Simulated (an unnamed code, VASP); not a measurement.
# Two plane-wave programs on Sb

Contents of INCAR:

```
SYSTEM = Sb
PREC = Accurate ; ENCUT = 500
EDIFF = 1E-7 ; ISMEAR = 0
SIGMA = 0.1 ; LREAL = .False.
LASPH = .True. ; NELM = 120
ALGO = Normal ; ISIF = 3
LWAVE = .False. ; LCHARG = .False.
GGA = PS ; IBRION = 2
NSW = 80 ; EDIFFG = -0.05
GGA_COMPAT = .False. ; NELMIN = 4
```

File KPOINTS:

```
Automatic mesh
0
Gamma
  10 10 10
  0 0 0
```

The input POSCAR:

```
Sb
1.0
   -1.4588660070      1.4588660070      1.4588660070
    1.4588660070     -1.4588660070      1.4588660070
    1.4588660070      1.4588660070     -1.4588660070
Sb
1
Direct
    0.0000000000      0.0000000000      0.0000000000
```

Input for the unnamed code:

```yaml
crystal:
  lattice:
    - [-1.458866007, 1.458866007, 1.458866007]
    - [1.458866007, -1.458866007, 1.458866007]
    - [1.458866007, 1.458866007, -1.458866007]
  atoms:
    - { symbol: Sb, position: [0.0, 0.0, 0.0] }
basis:
  ecutwfc: 420
kpoints:
  mp_grid: { grid: [10, 10, 10] }
hamiltonian:
  xc: pbesol
scf:
  occupations: { method: gaussian, width: 0.1 }
output:
  forces: true
  stress: true
  eigenvalues: true
relax:
  adjacent_minimum: "off"
  f_tol: 0.05
  max_steps: 60
  cell: { stress_tol: 0.5 }
```

Alike in both runs: task relaxation of cell and atoms; functional PBEsol; k mesh 10 × 10 × 10; occupations gaussian, width 0.1 eV; no spin polarisation.

|  | VASP | unnamed code |
| --- | --- | --- |
| version | VASP 6.6.1 | unnamed code |
| potentials or method | VASP PAW PBE potentials, release 64 (Sb), cutoff 500 eV | scalar-relativistic, plane waves, PAW |
| valence electrons in the cell | 5 | 15 |

VASP gave:

```
gap on the k mesh at the Fermi level, each at its own relaxed structure (eV) : none
relaxed volume (Å³/atom)                                                     : 26.18
relaxed cell length with the largest relative difference (Å)                 : 3.240
```

Q: Which values does the unnamed code return?

A: gap on the k mesh at the Fermi level, each at its own relaxed structure (eV): none; relaxed volume (Å³/atom): 26.21; relaxed cell length with the largest relative difference (Å): 3.241.

VASP's potentials were made for PBE, not for PBEsol. A gap of «none» marks a metal or a gap that the smearing closes. VASP's potentials hold 5 valence electrons a cell and the unnamed code's 15, so a difference there can come from the potentials and not from the codes.

Spin-orbit coupling is off throughout. Noted on VASP's run: the volume moved by over 15 %.

Cost of the runs:

|  | unnamed code | VASP |
| --- | --- | --- |
| wall time | 11 s | not given |
| run on | 1 thread | 1 core |
| processor | Arm Neoverse V1 | Intel Xeon 6975P-C |
| launch command | `dft run input.yaml --threads 1 --pin off --max-ram 2560MiB --backend cpu --events-out ev --progress --plain --runs-dir out` | `mpirun -np 1 vasp_std > vasp.out` |

Each time is that of a single run on a host shared with other jobs, which can slow it. The unnamed code's time covers its whole relaxation, of 13 steps. The unnamed code was a development build.
